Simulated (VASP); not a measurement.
# PdRuS3 (Pm-3m) in VASP: further runs

PdRuS3 is run at these levels: PBE; tasks: single point, relaxation of cell and atoms.

Program: VASP 6.6.1. These are calculated values, not measurements. Logs are shortened: lines on timing, memory, paths and dates and some standing lists are left out, and cuts for length are marked.

## Step 1: The cell of the first run

It takes space group Pm-3m (No. 221, cubic). Conventional cell: a = 4.590 Å, b = 4.590 Å, c = 4.590 Å, α = 90.00°, β = 90.00°, γ = 90.00°. Within 3.0 Å of Ru (site symmetry m-3m) lie 6 S at 2.30 Å. Within 4.3 Å of Pd (site symmetry m-3m) lie 12 S at 3.25 Å and 8 Ru at 3.98 Å. Within 3.0 Å of S (site symmetry 4/mmm) lie 2 Ru at 2.30 Å.

## Step 2: Single point, PBE

File INCAR:

```
SYSTEM = PdRuS3
  PREC = Accurate
  ENCUT = 520
  EDIFF = 1E-6
  ISMEAR = 0
  SIGMA = 0.1
  LREAL = .FALSE.
  LASPH = .TRUE.
  NELM = 80
  ALGO = Normal
  ISIF = 2
  LWAVE = .FALSE.
  LCHARG = .FALSE.
  GGA = PE
  NBANDS = 29
```

File KPOINTS:

```
regular mesh
0
G
  8 8 8
  0 0 0
```

File POSCAR:

```
PdRuS3
1.0
    4.5900998281      0.0000000000      0.0000000000
    0.0000000000      4.5900998281      0.0000000000
    0.0000000000      0.0000000000      4.5900998281
Ru Pd S
1 1 3
Direct
    0.5000000000      0.5000000000      0.5000000000
    0.0000000000      0.0000000000      0.0000000000
    0.0000000000      0.5000000000      0.5000000000
    0.5000000000      0.0000000000      0.5000000000
    0.5000000000      0.5000000000      0.0000000000
```

Potentials or basis: VASP PAW PBE potentials, release 64 (Ru_pv, Pd, S).

Run with:

```console
$ cat potpaw_PBE.64/Ru_pv/POTCAR potpaw_PBE.64/Pd/POTCAR potpaw_PBE.64/S/POTCAR > POTCAR
$ mpirun -np 1 vasp_std > vasp.out
```

OUTCAR:

```text
SYSTEM = PdRuS3
   PREC = Accurate
   ENCUT = 520
   EDIFF = 1E-6
   ISMEAR = 0
   LREAL = .FALSE.
   LASPH = .TRUE.
   NELM = 80
   ISIF = 2
   GGA = PE

 ion  position               nearest neighbor table
   1  0.500  0.500  0.500-   3 2.30   4 2.30   5 2.30   5 2.30   4 2.30   3 2.30
   2  0.000  0.000  0.000-
   3  0.000  0.500  0.500-   1 2.30   1 2.30
   4  0.500  0.000  0.500-   1 2.30   1 2.30
   5  0.500  0.500  0.000-   1 2.30   1 2.30

  LATTYP: Found a simple cubic cell.
 ALAT       =     4.5900998281

  Lattice vectors:

 A1 = (   4.5900998281,   0.0000000000,   0.0000000000)
 A2 = (   0.0000000000,   4.5900998281,   0.0000000000)
 A3 = (   0.0000000000,   0.0000000000,   4.5900998281)

Analysis of symmetry for initial positions (statically):
=====================================================================
 Subroutine PRICEL returns:
 Original cell was already a primitive cell.

 Routine SETGRP: Setting up the symmetry group for a
 simple cubic supercell.

 Subroutine GETGRP returns: Found 48 space group operations
 (whereof 48 operations were pure point group operations)
 out of a pool of 48 trial point group operations.

The static configuration has the point symmetry O_h .

Analysis of symmetry for dynamics (positions and initial velocities):
=====================================================================
 Subroutine PRICEL returns:
 Original cell was already a primitive cell.

 Routine SETGRP: Setting up the symmetry group for a
 simple cubic supercell.

 Subroutine GETGRP returns: Found 48 space group operations
 (whereof 48 operations were pure point group operations)
 out of a pool of 48 trial point group operations.

The dynamic configuration has the point symmetry O_h .

 Subroutine INISYM returns: Found 48 space group operations
 (whereof 48 operations are pure point group operations),
 and found     1 'primitive' translations

----------------------------------------------------------------------------------------

                                     Primitive cell

  volume of cell :      96.7089

  direct lattice vectors                    reciprocal lattice vectors
     4.590099828  0.000000000  0.000000000     0.217860185  0.000000000  0.000000000
     0.000000000  4.590099828  0.000000000     0.000000000  0.217860185  0.000000000
     0.000000000  0.000000000  4.590099828     0.000000000  0.000000000  0.217860185

  length of vectors
     4.590099828  4.590099828  4.590099828     0.217860185  0.217860185  0.217860185

  position of ions in fractional coordinates (direct lattice)
     0.500000000  0.500000000  0.500000000
     0.000000000  0.000000000  0.000000000
     0.000000000  0.500000000  0.500000000
     0.500000000  0.000000000  0.500000000
     0.500000000  0.500000000  0.000000000

  ion indices of the primitive-cell ions
   primitive index   ion index
                 1           1
                 2           2
                 3           3
                 4           4
                 5           5

----------------------------------------------------------------------------------------

 KPOINTS: regular mesh

Automatic generation of k-mesh.
 Grid dimensions read from file:
 generate k-points for:    8    8    8

 Generating k-lattice:

  Cartesian coordinates                     Fractional coordinates (reciprocal lattice)
     0.027232523  0.000000000  0.000000000     0.125000000  0.000000000  0.000000000
     0.000000000  0.027232523  0.000000000     0.000000000  0.125000000  0.000000000
     0.000000000  0.000000000  0.027232523     0.000000000  0.000000000  0.125000000

  Length of vectors
     0.027232523  0.027232523  0.027232523

  Shift w.r.t. Gamma in fractional coordinates (k-lattice)
     0.000000000  0.000000000  0.000000000

 Subroutine IBZKPT returns following result:
 ===========================================

 Found     35 irreducible k-points:

 Following reciprocal coordinates:
            Coordinates               Weight
  0.000000  0.000000  0.000000      1.000000
  0.125000  0.000000  0.000000      6.000000
  0.250000  0.000000  0.000000      6.000000
  0.375000  0.000000  0.000000      6.000000
  0.500000  0.000000  0.000000      3.000000
  0.125000  0.125000  0.000000     12.000000
[... 16 lines left out ...]
  0.375000  0.375000  0.125000     24.000000
  0.500000  0.375000  0.125000     24.000000
 [... further k-points ...]
   k-points           NKPTS =     35   k-points in BZ     NKDIM =     35   number of bands    NBANDS=     29
   number of dos      NEDOS =    301   number of ions     NIONS =      5
   total plane-waves  NPLWV =  46656
   dimension x,y,z NGX =    36 NGY =   36 NGZ =   36
   dimension x,y,z NGXF=    72 NGYF=   72 NGZF=   72
   ions per type =               1   1   3
   NGX,Y,Z   is equivalent  to a cutoff of  13.04, 13.04, 13.04 a.u.
   NGXF,Y,Z  is equivalent  to a cutoff of  26.08, 26.08, 26.08 a.u.
 SYSTEM =  PdRuS3
   PREC   = accura    normal or accurate (medium, high low for compatibility)
   ISTART =      0    job   : 0-new  1-cont  2-samecut
   ICHARG =      2    charge: 1-file 2-atom 10-const
   ISPIN  =      1    spin polarized calculation?
   LNONCOLLINEAR =      F non collinear calculations
   LSORBIT =      F    spin-orbit coupling
   LASPH  =      T    aspherical Exc in radial PAW
   ENCUT  =  520.0 eV  38.22 Ry    6.18 a.u.   8.53  8.53  8.53*2*pi/ulx,y,z
   NELM   =     80;   NELMIN=  2; NELMDL= -5     # of ELM steps
   EDIFF  = 0.1E-05   stopping-criterion for ELM
   LREAL  =      F    real-space projection
   EDIFFG = 0.1E-04   stopping-criterion for IOM
   NSW    =      0    number of steps for IOM
   IBRION =     -1    ionic relax: 0-MD 1-quasi-New 2-CG
   NFREE  =      0    steps in history (QN), initial steepest desc. (CG)
   ISIF   =      2    stress and relaxation
   ISYM   =      2    0-nonsym 1-usesym 2-fastsym
   POTIM  = 0.5000    time-step for ionic-motion
   TEBEG  =    0.0;   TEEND  =   0.0 temperature during run
   PSTRESS=    0.0 pullay stress
   NELECT =      42.0000    total number of electrons
   NUPDOWN=      -1.0000    fix difference up-down
   EMIN   =  10.00;   EMAX   =-10.00  energy-range for DOS
   EFERMI =   0.00;   METHOD = LEGACY
   ISMEAR =     0;   SIGMA  =   0.10  broadening in eV -4-tet -1-fermi 0-gaus
   EFERMI_NEDOS =   21; number of points for ismear=-14 and -15
   IALGO  =     38    algorithm
   IMIX   =      4    mixing-type and parameters
     AMIX     =   0.40;   BMIX     =  1.00
     AMIX_MAG =   1.60;   BMIX_MAG =  1.00
  volume/ion in A,a.u.               =      19.34       130.52
  Fermi-wavevector in a.u.,A,eV,Ry     =   1.239755  2.342797 20.912045  1.536992
  Thomas-Fermi vector in A             =   2.374225
   LORBIT       =      0    0 simple, 1 ext, 2 COOP (PROOUT), +10 PAW based schemes
   GGA     = PE    functional components
   LHFCALC =     F    Hartree Fock is set to
   AEXX    =    0.0000 exact exchange contribution
   IVDW    =     0    specifies the selected vdW correction
   LEPSILON=     F    determine dielectric tensor
   LRPA    =     F    only Hartree local field effects (RPA)
 non-spin polarized calculation
 Gauss-broadening in eV      SIGMA  =   0.10
  energy-cutoff  :      520.00
  volume of cell :       96.71
 maximum number of plane-waves:      2624
 NGX is ok and might be reduce to    36

 number of electron      41.9999995 magnetization

 Free energy of the ion-electron system (eV)
  ---------------------------------------------------
  ext. energy  EPLUGINS =         0.00000000
  ---------------------------------------------------
  free energy    TOTEN  =       -23.54515843 eV

  energy without entropy =      -23.49494260  energy(sigma->0) =      -23.52005051

 E-fermi :   5.7357     XC(G=0): -10.5452

 val. band max:        5.7351742264   @ k =   0.2500   0.2500   0.0000
 cond. band min:       5.7460097074   @ k =   0.2500   0.1250   0.0000
 fundamental gap:      0.0108354810
 Fermi energy:         5.7356962039

 k-point     1 :       0.0000    0.0000    0.0000
  band No.  band energies     occupation
      1     -37.6733      2.00000
      2     -37.6733      2.00000
      3     -37.6733      2.00000
      4      -8.5452      2.00000
      5      -6.8332      2.00000
      6      -6.8332      2.00000
[... 21 lines left out ...]
     28      13.0457      0.00000
     29      13.0457      0.00000

 k-point     2 :       0.1250    0.0000    0.0000
  band No.  band energies     occupation
      1     -37.6739      2.00000
      2     -37.6733      2.00000
      3     -37.6733      2.00000
      4      -8.4775      2.00000
      5      -6.8336      2.00000
      6      -6.8269      2.00000
[... 21 lines left out ...]
     28      12.8539      0.00000
     29      13.2906      0.00000

 k-point     3 :       0.2500    0.0000    0.0000
  band No.  band energies     occupation
      1     -37.6752      2.00000
      2     -37.6733      2.00000
      3     -37.6733      2.00000
      4      -8.3006      2.00000
      5      -6.8425      2.00000
      6      -6.8114      2.00000
[... 21 lines left out ...]
     28      13.1868      0.00000
     29      13.7492      0.00000

 k-point     4 :       0.3750    0.0000    0.0000
  band No.  band energies     occupation
      1     -37.6765      2.00000
      2     -37.6733      2.00000
      3     -37.6733      2.00000
      4      -8.0974      2.00000
      5      -6.8695      2.00000
      6      -6.7958      2.00000
[... 597 lines left out ...]
     28      12.0458      0.00000
     29      13.3969      0.00000

 k-point    23 :       0.3750    0.3750    0.1250
  band No.  band energies     occupation
      1     -37.6764      2.00000
      2     -37.6764      2.00000
      3     -37.6738      2.00000
      4      -7.5440      2.00000
      5      -6.7857      2.00000
      6      -6.7837      2.00000
[... 21 lines left out ...]
     28      12.8499      0.00000
     29      13.2475      0.00000

 k-point    24 :       0.5000    0.3750    0.1250
  band No.  band energies     occupation
      1     -37.6770      2.00000
      2     -37.6764      2.00000
      3     -37.6737      2.00000
      4      -7.4420      2.00000
      5      -6.7902      2.00000
      6      -6.7727      2.00000
[... 21 lines left out ...]
     28      12.8115      0.00000
     29      13.2461      0.00000

 [... further k-points ...]

------------------------ aborting loop because EDIFF is reached ----------------------------------------

  FORCE on cell =-STRESS in cart. coord.  units (eV):
  Direction    XX          YY          ZZ          XY          YZ          ZX
  --------------------------------------------------------------------------------------
  -------------------------------------------------------------------------------------
  Total       -0.1034385     -0.1034385     -0.1034385      0.0000000      0.0000000     -0.0000000
  in kB       -1.7136667     -1.7136667     -1.7136667      0.0000000      0.0000000     -0.0000000
  external PRESSURE =      -1.7136667 kB  Pullay stress =       0.0000000 kB

 VOLUME and BASIS-vectors are now :
 -----------------------------------------------------------------------------
  energy-cutoff  :      520.00
  volume of cell :       96.71
      direct lattice vectors                 reciprocal lattice vectors
     4.590099828  0.000000000  0.000000000     0.217860185  0.000000000  0.000000000
     0.000000000  4.590099828  0.000000000     0.000000000  0.217860185  0.000000000
     0.000000000  0.000000000  4.590099828     0.000000000  0.000000000  0.217860185

 POSITION                                       TOTAL-FORCE (eV/Angst)
 -----------------------------------------------------------------------------------
      2.29505      2.29505      2.29505         0.000000      0.000000      0.000000
      0.00000      0.00000      0.00000         0.000000      0.000000      0.000000
      0.00000      2.29505      2.29505         0.000000      0.000000      0.000000
      2.29505      0.00000      2.29505         0.000000      0.000000      0.000000
      2.29505      2.29505      0.00000         0.000000      0.000000      0.000000
 -----------------------------------------------------------------------------------
    total drift:                                0.000000      0.000000      0.000000

  FREE ENERGIE OF THE ION-ELECTRON SYSTEM (eV)
  ---------------------------------------------------
  free  energy   TOTEN  =       -23.5451584258 eV

  energy  without entropy=      -23.4949426034  energy(sigma->0) =      -23.52005051
```

Wall time 35 s (1 thread of Intel Xeon 8481C, shared host); peak memory 0.27 GiB.

Results:

| Quantity | Value |
| --- | --- |
| Free energy | -23.5452 eV |
| Pressure | -0.2 GPa |
| Band gap on the k mesh | zero (bands 21 and 22 overlap by 1.13 eV) |

## Step 3: Relaxation of cell and atoms, PBE

This run uses another cell than the first one, of 19.23 Å³/atom.

File INCAR:

```
SYSTEM = PdRuS3
ALGO = Normal
EDIFF = 1E-6
EDIFFG = -0.01
ENCUT = 600
GGA = PE
IBRION = 2
ISIF = 3
ISMEAR = 0
LASPH = .True.
LCHARG = .False.
LREAL = .False.
LWAVE = .False.
NELM = 80
NSW = 100
PREC = Accurate
SIGMA = 0.1
```

File KPOINTS:

```
k-points
0
Gamma
  8 8 8
  0 0 0
```

Edit POSCAR of step 2 so:

```diff
@@ -2,5 +2,5 @@
 1.0
-    4.5900998281      0.0000000000      0.0000000000
-    0.0000000000      4.5900998281      0.0000000000
-    0.0000000000      0.0000000000      4.5900998281
+    4.5811721488      0.0000000000      0.0000000000
+    0.0000000000      4.5811721488      0.0000000000
+    0.0000000000      0.0000000000      4.5811721488
 Ru Pd S
```

Potentials or basis: VASP PAW PBE potentials, release 64 (Ru_pv, Pd, S).

Run with:

```console
$ cat potpaw_PBE.64/Ru_pv/POTCAR potpaw_PBE.64/Pd/POTCAR potpaw_PBE.64/S/POTCAR > POTCAR
$ mpirun -np 1 vasp_std > vasp.out
```

OUTCAR:

```text
SYSTEM = PdRuS3
   EDIFF = 1E-6
   EDIFFG = -0.01
   ENCUT = 600
   GGA = PE
   IBRION = 2
   ISIF = 3
   ISMEAR = 0
   LASPH = .True.
   LREAL = .False.
   NELM = 80
   NSW = 100
   PREC = Accurate

 ion  position               nearest neighbor table
   1  0.500  0.500  0.500-   3 2.29   4 2.29   5 2.29   5 2.29   4 2.29   3 2.29
   2  0.000  0.000  0.000-
   3  0.000  0.500  0.500-   1 2.29   1 2.29
   4  0.500  0.000  0.500-   1 2.29   1 2.29
   5  0.500  0.500  0.000-   1 2.29   1 2.29

  LATTYP: Found a simple cubic cell.
 ALAT       =     4.5811721488

  Lattice vectors:

 A1 = (   4.5811721488,   0.0000000000,   0.0000000000)
 A2 = (   0.0000000000,   4.5811721488,   0.0000000000)
 A3 = (   0.0000000000,   0.0000000000,   4.5811721488)

Analysis of symmetry for initial positions (statically):
=====================================================================
 Subroutine PRICEL returns:
 Original cell was already a primitive cell.

 Routine SETGRP: Setting up the symmetry group for a
 simple cubic supercell.

[... 178 lines left out ...]
  FORCE on cell =-STRESS in cart. coord.  units (eV):
  Direction    XX          YY          ZZ          XY          YZ          ZX
  --------------------------------------------------------------------------------------
  -------------------------------------------------------------------------------------
  Total        0.2283028      0.2283028      0.2283028      0.0000000     -0.0000000      0.0000000
  in kB        3.8044512      3.8044512      3.8044512      0.0000000     -0.0000000      0.0000000
  external PRESSURE =       3.8044512 kB  Pullay stress =       0.0000000 kB
[... 65 lines left out ...]
--------------------------------------- Ionic step        3  -------------------------------------------

 number of electron      42.0000006 magnetization

 Free energy of the ion-electron system (eV)
  ---------------------------------------------------
  ext. energy  EPLUGINS =         0.00000000
  ---------------------------------------------------
  free energy    TOTEN  =       -23.54501113 eV

  energy without entropy =      -23.49494270  energy(sigma->0) =      -23.51997692

 E-fermi :   5.7567     XC(G=0): -10.5538

 val. band max:        5.7559122153   @ k =   0.2500   0.2500   0.0000
 cond. band min:       5.7686648881   @ k =   0.2500   0.1250   0.0000
 fundamental gap:      0.0127526728
 Fermi energy:         5.7567342945

 k-point     1 :       0.0000    0.0000    0.0000
  band No.  band energies     occupation
      1     -37.6561      2.00000
      2     -37.6561      2.00000
      3     -37.6561      2.00000
      4      -8.5353      2.00000
      5      -6.8192      2.00000
      6      -6.8192      2.00000
[... 661 lines left out ...]
     24       7.0785      0.00000
     25       8.9268      0.00000

 [... further k-points ...]

------------------------ aborting loop because EDIFF is reached ----------------------------------------

  FORCE on cell =-STRESS in cart. coord.  units (eV):
  Direction    XX          YY          ZZ          XY          YZ          ZX
  --------------------------------------------------------------------------------------
  -------------------------------------------------------------------------------------
  Total        0.0005980      0.0005980      0.0005980      0.0000000      0.0000000     -0.0000000
  in kB        0.0099234      0.0099234      0.0099234      0.0000000      0.0000000     -0.0000000
  external PRESSURE =       0.0099234 kB  Pullay stress =       0.0000000 kB
[... 20 lines left out ...]
  FREE ENERGIE OF THE ION-ELECTRON SYSTEM (eV)
  ---------------------------------------------------
  free  energy   TOTEN  =       -23.5450111345 eV

  energy  without entropy=      -23.4949427006  energy(sigma->0) =      -23.51997692

 reached required accuracy - stopping structural energy minimisation
```

OSZICAR:

```text
N       E                     dE             d eps       ncg     rms          rms(c)
DAV:   1     0.319167655395E+03    0.31917E+03   -0.23661E+04  1950   0.174E+03
DAV:   2    -0.652845463290E+01   -0.32570E+03   -0.32123E+03  2140   0.369E+02
DAV:   3    -0.251740889358E+02   -0.18646E+02   -0.18127E+02  2154   0.811E+01
[... 30 lines left out ...]
DAV:   4    -0.235451006012E+02    0.20984E-02   -0.14053E-02  1777   0.596E-01    0.101E-01
DAV:   5    -0.235449986955E+02    0.10191E-03   -0.82433E-04  1788   0.180E-01    0.348E-02
DAV:   6    -0.235450042354E+02   -0.55399E-05   -0.24411E-05  2070   0.322E-02    0.222E-02
DAV:   7    -0.235450114620E+02   -0.72266E-05   -0.62176E-06  1726   0.149E-02    0.440E-03
DAV:   8    -0.235450111345E+02    0.32745E-06   -0.52732E-07   884   0.399E-03
   3 F= -.23545011E+02 E0= -.23519977E+02  d E =-.473916E-03
```

CONTCAR:

```text
PdRuS3
   1.00000000000000
     4.5874945138658880    0.0000000000000000    0.0000000000000000
     0.0000000000000000    4.5874945138658880    0.0000000000000000
     0.0000000000000000   -0.0000000000000000    4.5874945138658880
  Ru              Pd              S
     1     1     3
Direct
     0.5000000000000000    0.5000000000000000    0.5000000000000000
     0.0000000000000000    0.0000000000000000    0.0000000000000000
     0.0000000000000000    0.5000000000000000    0.5000000000000000
     0.5000000000000000    0.0000000000000000    0.5000000000000000
     0.5000000000000000    0.5000000000000000    0.0000000000000000

  0.00000000E+00  0.00000000E+00  0.00000000E+00
  0.00000000E+00  0.00000000E+00  0.00000000E+00
  0.00000000E+00  0.00000000E+00  0.00000000E+00
  0.00000000E+00  0.00000000E+00  0.00000000E+00
  0.00000000E+00  0.00000000E+00  0.00000000E+00
```

Wall time 2.3 min (1 thread of Intel Xeon 8481C, shared host); peak memory 0.33 GiB.

What came out:

```yaml
Free_energy: -23.5450 eV
Relaxed_volume: 19.31 Å³/atom
Relaxed_cell: a = 4.587 Å, b = 4.587 Å, c = 4.587 Å, α = 90.00°, β = 90.00°, γ = 90.00°
Space_group_after_relaxing_to_0.1_Å: Pm-3m (No. 221)
Energy_gained_by_relaxing: 0.1 meV/atom
Ionic_steps: 3
Pressure_after_relaxing: 0.0 GPa
```

The path:
```tsv
step	energy change (eV)	largest force (eV/Å)	pressure (GPa)	volume (Å³)
1	0.0000	0.0000	0.38	96.15
2	-0.0003	0.0000	-0.23	96.78
3	-0.0005	0.0000	0.00	96.54
```

Final structure:
```xyz
5
Lattice="4.5875 0.0000 0.0000 0.0000 4.5875 0.0000 0.0000 0.0000 4.5875" Properties=species:S:1:pos:R:3 pbc="T T T"
Ru    2.2937    2.2937    2.2937
Pd    0.0000    0.0000    0.0000
S     0.0000    2.2937    2.2937
S     2.2937    0.0000    2.2937
S     2.2937    2.2937    0.0000
```

Caveat: the highest band is partly filled, so the run has too few bands.
